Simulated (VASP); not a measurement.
# SiC (F-43m) in VASP: notebook, part 2 of 2

VASP 6.6.1.

### Step 3. Single point, r2SCAN+rVV10

This run uses another cell than the first one, of 9.26 Å³/atom.

POSCAR reads:

```
SiC
1.0
    0.0000000000      2.1001396885      2.1001396885
    2.1001396885      0.0000000000      2.1001396885
    2.1001396885      2.1001396885      0.0000000000
Si C
1 1
Direct
    0.0000000000      0.0000000000      0.0000000000
    0.2500000000      0.2500000000      0.2500000000
```

INCAR.step1 reads:

```
SYSTEM = SiC
PREC     = Accurate       ! precision mode
ENCUT    = 660            ! plane-wave cutoff, eV
ISMEAR   = 0              ! smearing method
SIGMA    = 0.02           ! smearing width, eV
LREAL    = .FALSE.        ! projectors in reciprocal space
LASPH    = .TRUE.         ! aspherical terms in the spheres
NELM     = 120            ! most SCF steps
NBANDS   = 11             ! bands
GGA      = PE             ! functional
ALGO     = Normal         ! electronic algorithm
EDIFF    = 1E-5           ! SCF threshold, eV
LWAVE    = .TRUE.         ! write WAVECAR
LCHARG   = .FALSE.        ! write CHGCAR
GGA_COMPAT= .FALSE.
```

INCAR.step2 reads:

```
SYSTEM = SiC
PREC     = Accurate       ! precision mode
ENCUT    = 660            ! plane-wave cutoff, eV
EDIFF    = 1E-6           ! SCF threshold, eV
ISMEAR   = 0              ! smearing method
SIGMA    = 0.02           ! smearing width, eV
LREAL    = .FALSE.        ! projectors in reciprocal space
LASPH    = .TRUE.         ! aspherical terms in the spheres
NELM     = 120            ! most SCF steps
ALGO     = Normal         ! electronic algorithm
ISIF     = 2              ! what is computed and relaxed
LWAVE    = .FALSE.        ! write WAVECAR
LCHARG   = .TRUE.         ! write CHGCAR
METAGGA  = R2SCAN         ! meta-GGA
LMIXTAU  = .TRUE.       
LUSE_VDW = .TRUE.       
IVDW_NL  = 2            
BPARAM   = 11.95        
CPARAM   = 0.0093       
LELF     = .TRUE.         ! ELF
LVHAR    = .TRUE.       
NBANDS   = 11             ! bands
ISTART   = 1            
GGA_COMPAT= .FALSE.
```

KPOINTS reads:

```
Automatic mesh
0
G
  16 16 16
  0 0 0
```

Potentials or basis: VASP PAW PBE potentials, release 64 (Si, C).

Started as:

```bash
$ cat potpaw_PBE.64/Si/POTCAR potpaw_PBE.64/C/POTCAR > POTCAR
$ cp INCAR.step1 INCAR
$ mpirun -np 1 vasp_std > vasp.out
$ cp INCAR.step2 INCAR
$ mpirun -np 1 vasp_std > vasp.out
```

OUTCAR:

```text
SYSTEM = SiC
   PREC = Accurate
   ENCUT = 660
   EDIFF = 1E-6
   ISMEAR = 0
   LREAL = .FALSE.
   LASPH = .TRUE.
   NELM = 120
   ISIF = 2
   METAGGA = R2SCAN
   IVDW_NL = 2
   BPARAM = 11.95
   ISTART = 1

 ion  position               nearest neighbor table
   1  0.000  0.000  0.000-   2 1.82   2 1.82   2 1.82   2 1.82
   2  0.250  0.250  0.250-   1 1.82   1 1.82   1 1.82   1 1.82

  LATTYP: Found a face centered cubic cell.
 ALAT       =     4.2002793770

  Lattice vectors:

 A1 = (   0.0000000000,   2.1001396885,   2.1001396885)
 A2 = (   2.1001396885,   0.0000000000,   2.1001396885)
 A3 = (   2.1001396885,   2.1001396885,   0.0000000000)

Analysis of symmetry for initial positions (statically):
=====================================================================
 Subroutine PRICEL returns:
 Original cell was already a primitive cell.

 Routine SETGRP: Setting up the symmetry group for a
 face centered cubic supercell.

 Subroutine GETGRP returns: Found 24 space group operations
 (whereof 24 operations were pure point group operations)
 out of a pool of 48 trial point group operations.

The static configuration has the point symmetry T_d .

Analysis of symmetry for dynamics (positions and initial velocities):
=====================================================================
 Subroutine PRICEL returns:
 Original cell was already a primitive cell.

 Routine SETGRP: Setting up the symmetry group for a
 face centered cubic supercell.

 Subroutine GETGRP returns: Found 24 space group operations
 (whereof 24 operations were pure point group operations)
 out of a pool of 48 trial point group operations.

The dynamic configuration has the point symmetry T_d .

 Subroutine INISYM returns: Found 24 space group operations
 (whereof 24 operations are pure point group operations),
 and found     1 'primitive' translations

----------------------------------------------------------------------------------------
[... 121 lines left out ...]
   IVDW_NL    =     2    kernel type
   BPARAM     =11.9500
   IVDW    =     0    specifies the selected vdW correction
   LEPSILON=     F    determine dielectric tensor
   LRPA    =     F    only Hartree local field effects (RPA)
 non-spin polarized calculation
 Gauss-broadening in eV      SIGMA  =   0.02
  energy-cutoff  :      660.00
  volume of cell :       18.53
 maximum number of plane-waves:       728
 NGX is ok and might be reduce to    28

 number of electron       8.0000000 magnetization

 Free energy of the ion-electron system (eV)
  ---------------------------------------------------
  ext. energy  EPLUGINS =         0.00000000
  ---------------------------------------------------
  free energy    TOTEN  =       -19.04970923 eV

  energy without entropy =      -19.04970923  energy(sigma->0) =      -19.04970923

 E-fermi :   9.3885     XC(G=0): -12.4632

 val. band max:        9.2618867932   @ k =   0.0000   0.0000   0.0000
 cond. band min:      10.8771143889   @ k =   0.5000   0.5000   0.0000
 fundamental gap:      1.6152275957
 Fermi energy:         9.3884893665

 k-point     1 :       0.0000    0.0000    0.0000
  band No.  band energies     occupation
      1      -7.8343      2.00000
      2       9.2619      2.00000
      3       9.2619      2.00000
      4       9.2619      2.00000
      5      17.4798      0.00000
      6      17.9745      0.00000
      7      17.9745      0.00000
      8      17.9745      0.00000
      9      25.1728      0.00000
     10      25.1728      0.00000
     11      28.5912      0.00000
[... 309 lines left out ...]
 k-point    24 :      -0.0625    0.0625    0.0000
  band No.  band energies     occupation
      1      -7.6043      2.00000
      2       8.3067      2.00000
      3       8.8167      2.00000
      4       9.2456      2.00000
      5      17.6191      0.00000
      6      18.0956      0.00000
      7      18.1217      0.00000
      8      18.7591      0.00000
      9      23.5819      0.00000
     10      24.5801      0.00000
     11      28.3977      0.00000

 [... further k-points ...]

------------------------ aborting loop because EDIFF is reached ----------------------------------------

  FORCE on cell =-STRESS in cart. coord.  units (eV):
  Direction    XX          YY          ZZ          XY          YZ          ZX
  --------------------------------------------------------------------------------------
  -------------------------------------------------------------------------------------
  Total        3.4127235      3.4127235      3.4127235      0.0000000      0.0000000     -0.0000000
  in kB      295.1461646    295.1461646    295.1461646      0.0000000      0.0000000     -0.0000000
  external PRESSURE =     295.1461646 kB  Pullay stress =       0.0000000 kB

 VOLUME and BASIS-vectors are now :
 -----------------------------------------------------------------------------
  energy-cutoff  :      660.00
  volume of cell :       18.53
      direct lattice vectors                 reciprocal lattice vectors
     0.000000000  2.100139689  2.100139689    -0.238079401  0.238079401  0.238079401
     2.100139689  0.000000000  2.100139689     0.238079401 -0.238079401  0.238079401
     2.100139689  2.100139689  0.000000000     0.238079401  0.238079401 -0.238079401

 POSITION                                       TOTAL-FORCE (eV/Angst)
 -----------------------------------------------------------------------------------
      0.00000      0.00000      0.00000        -0.000000     -0.000000     -0.000000
      1.05007      1.05007      1.05007         0.000000      0.000000      0.000000
 -----------------------------------------------------------------------------------
    total drift:                               -0.000000     -0.000000     -0.000000

  FREE ENERGIE OF THE ION-ELECTRON SYSTEM (eV)
  ---------------------------------------------------
  free  energy   TOTEN  =       -19.0497092261 eV

  energy  without entropy=      -19.0497092261  energy(sigma->0) =      -19.04970923
```

OUTCAR.step1:

```text
SYSTEM = SiC
   PREC = Accurate
   ENCUT = 660
   ISMEAR = 0
   LREAL = .FALSE.
   LASPH = .TRUE.
[... 558 lines left out ...]
      0.00000      0.00000      0.00000         0.000000      0.000000      0.000000
      1.05007      1.05007      1.05007        -0.000000     -0.000000     -0.000000
 -----------------------------------------------------------------------------------
    total drift:                               -0.000000     -0.000000     -0.000000

  FREE ENERGIE OF THE ION-ELECTRON SYSTEM (eV)
  ---------------------------------------------------
  free  energy   TOTEN  =       -14.8278765562 eV

  energy  without entropy=      -14.8278765562  energy(sigma->0) =      -14.82787656
```

Run time: 3.3 min. Hardware: 1 thread of Intel Xeon 8481C, shared host; peak memory 0.28 GiB.

What came out:

```yaml
Free_energy: -19.0497 eV
Pressure: 29.5 GPa
Band_gap_on_the_k_mesh: 1.62 eV (least direct gap 5.17 eV)
```

Levels at points of the mesh, in eV from the valence-band top:
```tsv
k point	band 2	band 3	band 4	band 5	band 6	band 7
(0.00, 0.00, 0.00)	0.00	0.00	0.00	8.22	8.71	8.71
(0.50, 0.00, 0.00)	-9.46	-1.12	-1.12	7.08	8.24	8.24
(0.50, 0.50, 0.00)	-8.43	-3.55	-3.55	1.62	5.25	16.53
```

Caveat: the cell stands under pressure; the PAW data sets were made with another functional, which shifts forces and pressure a little.

### Step 4. Single point, r2SCAN+rVV10

This run uses another cell than the first one, of 6.95 Å³/atom.

POSCAR reads:

```
SiC
1.0
    0.0000000000      1.9084768936      1.9084768936
    1.9084768936      0.0000000000      1.9084768936
    1.9084768936      1.9084768936      0.0000000000
Si C
1 1
Direct
    0.0000000000      0.0000000000      0.0000000000
    0.2500000000      0.2500000000      0.2500000000
```

INCAR.step1 reads:

```
PREC = Accurate ; ENCUT = 660
ISMEAR = 0 ; SIGMA = 0.02
LREAL = False ; LASPH = True
NELM = 120 ; NBANDS = 11
GGA = PE ; ALGO = Normal
EDIFF = 1E-5 ; LWAVE = True
LCHARG = False ; GGA_COMPAT = False
```

INCAR.step2 reads:

```
PREC = Accurate ; ENCUT = 660
EDIFF = 1E-6 ; ISMEAR = 0
SIGMA = 0.02 ; LREAL = False
LASPH = True ; NELM = 120
ALGO = Normal ; ISIF = 2
LWAVE = False ; LCHARG = False
METAGGA = R2SCAN ; LMIXTAU = True
LUSE_VDW = True ; IVDW_NL = 2
BPARAM = 11.95 ; CPARAM = 0.0093
NBANDS = 11 ; ISTART = 1
GGA_COMPAT = False
```

KPOINTS reads:

```
Automatic mesh
0
Gamma
  16 16 16
```

Started as:

```bash
$ cat potpaw_PBE.64/Si/POTCAR potpaw_PBE.64/C/POTCAR > POTCAR
$ cp INCAR.step1 INCAR
$ mpirun -np 1 vasp_std > vasp.out
$ cp INCAR.step2 INCAR
$ mpirun -np 1 vasp_std > vasp.out
```

Wall time 2.3 min (1 thread of Intel Xeon (Emerald Rapids), shared host); peak memory 0.23 GiB.

It converged, with:

| Property | Result |
| --- | --- |
| Free energy | -16.3552 eV |
| Pressure | 186.5 GPa |
| Band gap on the k mesh | 1.33 eV (least direct gap 5.41 eV) |

Levels at points of the mesh, in eV from the valence-band top:
```csv
k point,band 1,band 2,band 3,band 4,band 5,band 6,band 7,band 8
"(0.00, 0.00, 0.00)",-19.70,-0.01,-0.01,-0.01,11.46,11.46,11.46,12.06
"(0.50, 0.00, 0.00)",-14.32,-11.33,-1.13,-1.13,9.69,9.69,10.24,13.46
"(0.50, 0.50, 0.00)",-12.39,-9.62,-4.07,-4.07,1.33,6.70,20.51,20.51
```

Caveat: the cell stands under pressure; the PAW data sets were made with another functional, which shifts forces and pressure a little.

### Step 5. Single point, r2SCAN+rVV10

This run uses another cell than the first one, of 8.29 Å³/atom.

POSCAR reads:

```
SiC
1.0
    0.0000000000      2.0242326191      2.0242326191
    2.0242326191      0.0000000000      2.0242326191
    2.0242326191      2.0242326191      0.0000000000
Si C
1 1
Direct
    0.0000000000      0.0000000000      0.0000000000
    0.2500000000      0.2500000000      0.2500000000
```

INCAR.step1 is that of step 4.

INCAR.step2, as its differences from that of step 4:

```diff
@@ -5,3 +5,3 @@
 ALGO = Normal ; ISIF = 2
-LWAVE = False ; LCHARG = False
+LWAVE = False ; LCHARG = True
 METAGGA = R2SCAN ; LMIXTAU = True
@@ -9,2 +9,3 @@
 BPARAM = 11.95 ; CPARAM = 0.0093
+LELF = True ; LVHAR = True
 NBANDS = 11 ; ISTART = 1
```

KPOINTS reads:

```
regular mesh
0
Gamma
  16 16 16
```

Started as:

```bash
$ cat potpaw_PBE.64/Si/POTCAR potpaw_PBE.64/C/POTCAR > POTCAR
$ cp INCAR.step1 INCAR
$ mpirun -np 1 vasp_std > vasp.out
$ cp INCAR.step2 INCAR
$ mpirun -np 1 vasp_std > vasp.out
```

Wall time 2.6 min (1 thread of Intel Xeon (Emerald Rapids), shared host); peak memory 0.23 GiB.

It converged, with:

| Property | Result |
| --- | --- |
| Free energy | -18.4398 eV |
| Pressure | 74.4 GPa |
| Band gap on the k mesh | 1.52 eV (least direct gap 5.28 eV) |

Levels at points of the mesh, in eV from the valence-band top:
```
           k point  band 2  band 3  band 4  band 5  band 6  band 7
(0.00, 0.00, 0.00)    0.00    0.00    0.00    9.66    9.68    9.68
(0.50, 0.00, 0.00)  -10.14   -1.13   -1.13    8.25    8.77    8.77
(0.50, 0.50, 0.00)   -8.85   -3.76   -3.76    1.52    5.76   18.01
```

Caveat: the cell stands under pressure; the PAW data sets were made with another functional, which shifts forces and pressure a little. A k mesh can miss the band edges.

### Step 6. Summary

| cell | gap on the mesh (eV) | pressure (GPa) |
| --- | --- | --- |
| a = 2.637 Å, angles 60.0°, 2 atoms | 1.24 | 248.8 |
| a = 2.970 Å, angles 60.0°, 2 atoms | 1.62 | 29.5 |
| a = 2.699 Å, angles 60.0°, 2 atoms | 1.33 | 186.5 |
| a = 2.863 Å, angles 60.0°, 2 atoms | 1.52 | 74.4 |

Alike in all rows: task single point; level r2SCAN+rVV10; potentials or basis VASP PAW PBE potentials, release 64 (Si, C); no spin polarisation; k mesh 16 × 16 × 16; cutoff (eV) 660; smearing gaussian 0.02 eV.

Caveats: the cell stands under pressure; the PAW data sets were made with another functional, which shifts forces and pressure a little.

Absolute energies hang on the potentials; compare differences alone.
